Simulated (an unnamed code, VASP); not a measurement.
## Cu4O in VASP and in the unnamed code

The input INCAR:

```
SYSTEM = Cu4O
ALGO = Normal
EDIFF = 1E-6
EDIFFG = -0.04
ENCUT = 600
GGA = PE
IBRION = 2
ISIF = 3
ISMEAR = 0
ISPIN = 2
LASPH = .True.
LCHARG = .False.
LMAXMIX = 4
LORBIT = 11
LREAL = .False.
LWAVE = .False.
MAGMOM = 1 1 1 1 0
NELM = 150
NSW = 90
PREC = Accurate
SIGMA = 0.1
```

The input KPOINTS:

```
k-points
0
Gamma
  4 4 4
  0 0 0
```

File POSCAR:

```
Cu4O
1.0
    3.8653538000      0.0000000000      0.0000000000
    0.0000000000      3.8653538000      0.0000000000
    0.0000000000      0.0000000000      3.8653538000
Cu O
4 1
Direct
    0.5000000000      0.0000000000      0.0000000000
    0.0000000000      0.5000000000      0.0000000000
    0.0000000000      0.0000000000      0.5000000000
    0.0000000000      0.0000000000      0.0000000000
    0.5000000000      0.5000000000      0.5000000000
```

Input for the unnamed code:

```yaml
crystal:
  lattice:
    - [3.8653538, 0.0, 0.0]
    - [0.0, 3.8653538, 0.0]
    - [0.0, 0.0, 3.8653538]
  atoms:
    - { symbol: Cu, position: [0.5, 0.0, 0.0], spin: 1.0 }
    - { symbol: Cu, position: [0.0, 0.5, 0.0], spin: 1.0 }
    - { symbol: Cu, position: [0.0, 0.0, 0.5], spin: 1.0 }
    - { symbol: Cu, position: [0.0, 0.0, 0.0], spin: 1.0 }
    - { symbol: O, position: [0.5, 0.5, 0.5] }
basis:
  ecutwfc: 420
kpoints:
  mp_grid: { grid: [4, 4, 4] }
hamiltonian:
  xc: pbe
scf:
  occupations: { method: gaussian, width: 0.1 }
  lower_state_search: "off"
output:
  forces: true
  stress: true
  eigenvalues: true
  populations: true
magnetization:
  spin_polarized: true
relax:
  adjacent_minimum: "off"
  f_tol: 0.04
  max_steps: 70
  cell: { stress_tol: 0.4 }
```

Alike in both runs: task relaxation of cell and atoms; functional PBE; k mesh 4 × 4 × 4; occupations gaussian, width 0.1 eV; collinear spin.

|  | VASP | unnamed code |
| --- | --- | --- |
| version | VASP 6.6.1 | unnamed code |
| potentials or method | VASP PAW PBE potentials, release 64 (Cu, O), cutoff 600 eV | scalar-relativistic, plane waves, PAW |
| valence electrons in the cell | 50 | 82 |

VASP gave:

```
gap on the k mesh at the Fermi level, each at its own relaxed structure (eV) : 0.28
net moment per atom (μB)                                                     : 0.00
relaxed volume (Å³/atom)                                                     : 16.54
relaxed cell length with the largest relative difference (Å)                 : 4.357
```

Q: Estimate the unnamed code's values.

A: gap on the k mesh at the Fermi level, each at its own relaxed structure (eV): 0.28; net moment per atom (μB): 0.00; relaxed volume (Å³/atom): 16.60; relaxed cell length with the largest relative difference (Å): 4.362.

VASP's potentials hold 50 valence electrons a cell and the unnamed code's 82, so a difference there can come from the potentials and not from the codes. The unnamed code's warnings: seeded moment not kept.

Noted on VASP's run: the volume moved by over 15 %.

Run times:

- unnamed code: 63 s of wall time on 1 thread of an Arm Neoverse V2, started by `dft run input.yaml --threads 1 --pin off --max-ram 2560MiB --backend cpu --events-out ev --progress --plain --runs-dir out`.

Each time is that of a single run on a host shared with other jobs, which can slow it. The unnamed code's time covers its whole relaxation, of 9 steps. The unnamed code was a development build.
